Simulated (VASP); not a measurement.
# KCdF3 (Pm-3m) in VASP: single point with LDA

Aim: the single point of KCdF3 with LDA.

Everything below comes from runs of VASP 6.6.1. Logs are shortened: lines on timing, memory, paths and dates and some standing lists are left out, and cuts for length are marked.

## 1. The cell of the first run

Symmetry: Pm-3m, No. 221, cubic system. The conventional cell has a = 4.304 Å, b = 4.304 Å, c = 4.304 Å, α = 90.00°, β = 90.00°, γ = 90.00°. K (site symmetry m-3m) has 12 F at 3.04 Å and 8 Cd at 3.73 Å within 4.0 Å. Within 2.8 Å of Cd (site symmetry m-3m) lie 6 F at 2.15 Å. F (site symmetry 4/mmm) has 2 Cd at 2.15 Å within 2.8 Å.

## 2. Single point, LDA

INCAR

```
  PREC = Accurate
  ENCUT = 600
  EDIFF = 1E-6
  ISMEAR = 0
  SIGMA = 0.01
  LREAL = False
  LASPH = True
  NELM = 120
  ALGO = Normal
  ISIF = 2
  LWAVE = False
  LCHARG = True
  GGA = CA
  LELF = True
  LVHAR = True
  NBANDS = 29
  GGA_COMPAT = False
```

KPOINTS

```
Automatic mesh
0
Gamma
  5 5 5
```

POSCAR

```
KCdF3
1.0
    4.3038459201      0.0000000000      0.0000000000
    0.0000000000      4.3038459201      0.0000000000
    0.0000000000      0.0000000000      4.3038459201
K Cd F
1 1 3
Direct
    0.0000000000      0.0000000000      0.0000000000
    0.5000000000      0.5000000000      0.5000000000
    0.0000000000      0.5000000000      0.5000000000
    0.5000000000      0.0000000000      0.5000000000
    0.5000000000      0.5000000000      0.0000000000
```

Potentials or basis: VASP PAW LDA potentials, release 64 (K_sv, Cd, F).

Launch:

```bash
cat potpaw_LDA.64/K_sv/POTCAR potpaw_LDA.64/Cd/POTCAR potpaw_LDA.64/F/POTCAR > POTCAR
mpirun -np 1 vasp_std > vasp.out
```

OUTCAR:

```text
PREC = Accurate
   ENCUT = 600
   EDIFF = 1E-6
   ISMEAR = 0
   LREAL = False
   LASPH = True
   NELM = 120
   ISIF = 2
   GGA = CA

 ion  position               nearest neighbor table
   1  0.000  0.000  0.000-   2 3.73   2 3.73   2 3.73   2 3.73   2 3.73   2 3.73   2 3.73   2 3.73

   2  0.500  0.500  0.500-   3 2.15   4 2.15   5 2.15   5 2.15   4 2.15   3 2.15   1 3.73   1 3.73
                             1 3.73   1 3.73   1 3.73   1 3.73   1 3.73   1 3.73
   3  0.000  0.500  0.500-   2 2.15   2 2.15
   4  0.500  0.000  0.500-   2 2.15   2 2.15
   5  0.500  0.500  0.000-   2 2.15   2 2.15

  LATTYP: Found a simple cubic cell.
 ALAT       =     4.3038459201

  Lattice vectors:

 A1 = (   4.3038459201,   0.0000000000,   0.0000000000)
 A2 = (   0.0000000000,   4.3038459201,   0.0000000000)
 A3 = (   0.0000000000,   0.0000000000,   4.3038459201)

Analysis of symmetry for initial positions (statically):
=====================================================================
 Subroutine PRICEL returns:
 Original cell was already a primitive cell.

 Routine SETGRP: Setting up the symmetry group for a
 simple cubic supercell.

 Subroutine GETGRP returns: Found 48 space group operations
 (whereof 48 operations were pure point group operations)
 out of a pool of 48 trial point group operations.

The static configuration has the point symmetry O_h .

Analysis of symmetry for dynamics (positions and initial velocities):
=====================================================================
 Subroutine PRICEL returns:
 Original cell was already a primitive cell.

 Routine SETGRP: Setting up the symmetry group for a
 simple cubic supercell.

 Subroutine GETGRP returns: Found 48 space group operations
 (whereof 48 operations were pure point group operations)
 out of a pool of 48 trial point group operations.

The dynamic configuration has the point symmetry O_h .

 Subroutine INISYM returns: Found 48 space group operations
 (whereof 48 operations are pure point group operations),
 and found     1 'primitive' translations

----------------------------------------------------------------------------------------

                                     Primitive cell

  volume of cell :      79.7205

  direct lattice vectors                    reciprocal lattice vectors
     4.303845920  0.000000000  0.000000000     0.232350325  0.000000000  0.000000000
     0.000000000  4.303845920  0.000000000     0.000000000  0.232350325  0.000000000
     0.000000000  0.000000000  4.303845920     0.000000000  0.000000000  0.232350325

  length of vectors
     4.303845920  4.303845920  4.303845920     0.232350325  0.232350325  0.232350325

  position of ions in fractional coordinates (direct lattice)
     0.000000000  0.000000000  0.000000000
     0.500000000  0.500000000  0.500000000
     0.000000000  0.500000000  0.500000000
     0.500000000  0.000000000  0.500000000
     0.500000000  0.500000000  0.000000000

  ion indices of the primitive-cell ions
   primitive index   ion index
                 1           1
                 2           2
                 3           3
                 4           4
                 5           5

----------------------------------------------------------------------------------------

 KPOINTS: Automatic mesh

Automatic generation of k-mesh.
 Grid dimensions read from file:
 generate k-points for:    5    5    5

 Generating k-lattice:

  Cartesian coordinates                     Fractional coordinates (reciprocal lattice)
     0.046470065  0.000000000  0.000000000     0.200000000  0.000000000  0.000000000
     0.000000000  0.046470065  0.000000000     0.000000000  0.200000000  0.000000000
     0.000000000  0.000000000  0.046470065     0.000000000  0.000000000  0.200000000

  Length of vectors
     0.046470065  0.046470065  0.046470065

  Shift w.r.t. Gamma in fractional coordinates (k-lattice)
     0.000000000  0.000000000  0.000000000

 Subroutine IBZKPT returns following result:
 ===========================================

 Found     10 irreducible k-points:

 Following reciprocal coordinates:
            Coordinates               Weight
  0.000000  0.000000  0.000000      1.000000
  0.200000  0.000000  0.000000      6.000000
  0.400000  0.000000  0.000000      6.000000
  0.200000  0.200000  0.000000     12.000000
  0.400000  0.200000  0.000000     24.000000
  0.400000  0.400000  0.000000     12.000000
  0.200000  0.200000  0.200000      8.000000
  0.400000  0.200000  0.200000     24.000000
  0.400000  0.400000  0.200000     24.000000
  0.400000  0.400000  0.400000      8.000000
   k-points           NKPTS =     10   k-points in BZ     NKDIM =     10   number of bands    NBANDS=     29
   number of dos      NEDOS =    301   number of ions     NIONS =      5
   total plane-waves  NPLWV =  46656
   dimension x,y,z NGX =    36 NGY =   36 NGZ =   36
   dimension x,y,z NGXF=    72 NGYF=   72 NGZF=   72
   ions per type =               1   1   3
   NGX,Y,Z   is equivalent  to a cutoff of  13.91, 13.91, 13.91 a.u.
   NGXF,Y,Z  is equivalent  to a cutoff of  27.81, 27.81, 27.81 a.u.
 SYSTEM =  unknown system
   PREC   = accura    normal or accurate (medium, high low for compatibility)
   ISTART =      0    job   : 0-new  1-cont  2-samecut
   ICHARG =      2    charge: 1-file 2-atom 10-const
   ISPIN  =      1    spin polarized calculation?
   LNONCOLLINEAR =      F non collinear calculations
   LSORBIT =      F    spin-orbit coupling
   LASPH  =      T    aspherical Exc in radial PAW
   ENCUT  =  600.0 eV  44.10 Ry    6.64 a.u.   8.60  8.60  8.60*2*pi/ulx,y,z
   NELM   =    120;   NELMIN=  2; NELMDL= -5     # of ELM steps
   EDIFF  = 0.1E-05   stopping-criterion for ELM
   LREAL  =      F    real-space projection
   EDIFFG = 0.1E-04   stopping-criterion for IOM
   NSW    =      0    number of steps for IOM
   IBRION =     -1    ionic relax: 0-MD 1-quasi-New 2-CG
   NFREE  =      0    steps in history (QN), initial steepest desc. (CG)
   ISIF   =      2    stress and relaxation
   ISYM   =      2    0-nonsym 1-usesym 2-fastsym
   POTIM  = 0.5000    time-step for ionic-motion
   TEBEG  =    0.0;   TEEND  =   0.0 temperature during run
   PSTRESS=    0.0 pullay stress
   NELECT =      42.0000    total number of electrons
   NUPDOWN=      -1.0000    fix difference up-down
   EMIN   =  10.00;   EMAX   =-10.00  energy-range for DOS
   EFERMI =   0.00;   METHOD = LEGACY
   ISMEAR =     0;   SIGMA  =   0.01  broadening in eV -4-tet -1-fermi 0-gaus
   EFERMI_NEDOS =   21; number of points for ismear=-14 and -15
   IALGO  =     38    algorithm
   IMIX   =      4    mixing-type and parameters
     AMIX     =   0.40;   BMIX     =  1.00
     AMIX_MAG =   1.60;   BMIX_MAG =  1.00
  volume/ion in A,a.u.               =      15.94       107.60
  Fermi-wavevector in a.u.,A,eV,Ry     =   1.322212  2.498619 23.786324  1.748246
  Thomas-Fermi vector in A             =   2.451910
   LORBIT       =      0    0 simple, 1 ext, 2 COOP (PROOUT), +10 PAW based schemes
   GGA     = CA    functional components
   LHFCALC =     F    Hartree Fock is set to
   AEXX    =    0.0000 exact exchange contribution
   IVDW    =     0    specifies the selected vdW correction
   LEPSILON=     F    determine dielectric tensor
   LRPA    =     F    only Hartree local field effects (RPA)
 non-spin polarized calculation
 Gauss-broadening in eV      SIGMA  =   0.01
  energy-cutoff  :      600.00
  volume of cell :       79.72
 maximum number of plane-waves:      2674
 NGX is ok and might be reduce to    36

 number of electron      41.9999986 magnetization

 Free energy of the ion-electron system (eV)
  ---------------------------------------------------
  ext. energy  EPLUGINS =         0.00000000
  ---------------------------------------------------
  free energy    TOTEN  =       -21.68547848 eV

  energy without entropy =      -21.68547848  energy(sigma->0) =      -21.68547848

 E-fermi :  -1.3910     XC(G=0):  -9.9750

 val. band max:       -1.5391886504   @ k =   0.4000   0.4000   0.0000
 cond. band min:       1.5221920795   @ k =   0.0000   0.0000   0.0000
 fundamental gap:      3.0613807298
 Fermi energy:        -1.3910427662

 k-point     1 :       0.0000    0.0000    0.0000
  band No.  band energies     occupation
      1     -28.6868      2.00000
      2     -22.3515      2.00000
      3     -21.9856      2.00000
      4     -21.9856      2.00000
      5     -12.3944      2.00000
      6     -12.3944      2.00000
[... 21 lines left out ...]
     28       8.7368      0.00000
     29      10.7817      0.00000

 k-point     2 :       0.2000    0.0000    0.0000
  band No.  band energies     occupation
      1     -28.6839      2.00000
      2     -22.3158      2.00000
      3     -21.9893      2.00000
      4     -21.9843      2.00000
      5     -12.4008      2.00000
      6     -12.3877      2.00000
[... 21 lines left out ...]
     28       8.7897      0.00000
     29      10.7795      0.00000

 k-point     3 :       0.4000    0.0000    0.0000
  band No.  band energies     occupation
      1     -28.6791      2.00000
      2     -22.2579      2.00000
      3     -21.9939      2.00000
      4     -21.9821      2.00000
      5     -12.4108      2.00000
      6     -12.3768      2.00000
[... 21 lines left out ...]
     28       8.8811      0.00000
     29      10.4507      0.00000

 k-point     4 :       0.2000    0.2000    0.0000
  band No.  band energies     occupation
      1     -28.6812      2.00000
      2     -22.2778      2.00000
      3     -21.9906      2.00000
      4     -21.9853      2.00000
      5     -12.4114      2.00000
      6     -12.3890      2.00000
[... 149 lines left out ...]
     28       9.1591      0.00000
     29      10.1646      0.00000

 k-point     9 :       0.4000    0.4000    0.2000
  band No.  band energies     occupation
      1     -28.6710      2.00000
      2     -22.0989      2.00000
      3     -21.9954      2.00000
      4     -21.9912      2.00000
      5     -12.4532      2.00000
      6     -12.4472      2.00000
[... 21 lines left out ...]
     28       9.1033      0.00000
     29       9.8683      0.00000

 k-point    10 :       0.4000    0.4000    0.4000
  band No.  band energies     occupation
      1     -28.6679      2.00000
      2     -22.0298      2.00000
      3     -21.9907      2.00000
      4     -21.9907      2.00000
      5     -12.4757      2.00000
      6     -12.4757      2.00000
[... 21 lines left out ...]
     28       9.1279      0.00000
     29      10.0688      0.00000

------------------------ aborting loop because EDIFF is reached ----------------------------------------

  FORCE on cell =-STRESS in cart. coord.  units (eV):
  Direction    XX          YY          ZZ          XY          YZ          ZX
  --------------------------------------------------------------------------------------
  -------------------------------------------------------------------------------------
  Total        0.3667742      0.3667742      0.3667742     -0.0000000      0.0000000     -0.0000000
  in kB        7.3712181      7.3712181      7.3712181     -0.0000000      0.0000000     -0.0000000
  external PRESSURE =       7.3712181 kB  Pullay stress =       0.0000000 kB

 VOLUME and BASIS-vectors are now :
 -----------------------------------------------------------------------------
  energy-cutoff  :      600.00
  volume of cell :       79.72
      direct lattice vectors                 reciprocal lattice vectors
     4.303845920  0.000000000  0.000000000     0.232350325  0.000000000  0.000000000
     0.000000000  4.303845920  0.000000000     0.000000000  0.232350325  0.000000000
     0.000000000  0.000000000  4.303845920     0.000000000  0.000000000  0.232350325

 POSITION                                       TOTAL-FORCE (eV/Angst)
 -----------------------------------------------------------------------------------
      0.00000      0.00000      0.00000         0.000000      0.000000      0.000000
      2.15192      2.15192      2.15192         0.000000      0.000000      0.000000
      0.00000      2.15192      2.15192         0.000000      0.000000      0.000000
      2.15192      0.00000      2.15192         0.000000      0.000000      0.000000
      2.15192      2.15192      0.00000         0.000000      0.000000      0.000000
 -----------------------------------------------------------------------------------
    total drift:                                0.000000      0.000000      0.000000

  FREE ENERGIE OF THE ION-ELECTRON SYSTEM (eV)
  ---------------------------------------------------
  free  energy   TOTEN  =       -21.6854784833 eV

  energy  without entropy=      -21.6854784833  energy(sigma->0) =      -21.68547848
```

Run time: 42 s. Hardware: 1 thread of Intel Xeon 8481C, shared host; peak memory 0.18 GiB.

What came out:

| Item | Value |
| --- | --- |
| Free energy | -21.6855 eV |
| Pressure | 0.7 GPa |
| Band gap on the k mesh | 3.06 eV (least direct gap 4.95 eV) |

Levels at points of the mesh, in eV from the valence-band top:
```
           k point  band 17  band 18  band 19  band 20  band 21  band 22  band 23  band 24  band 25  band 26
(0.00, 0.00, 0.00)    -1.97    -1.97    -1.89    -1.89    -1.89     3.06     7.99     7.99     8.70    10.28
```

Caveat: an odd mesh through Γ misses points on the zone boundary, where band edges can lie.
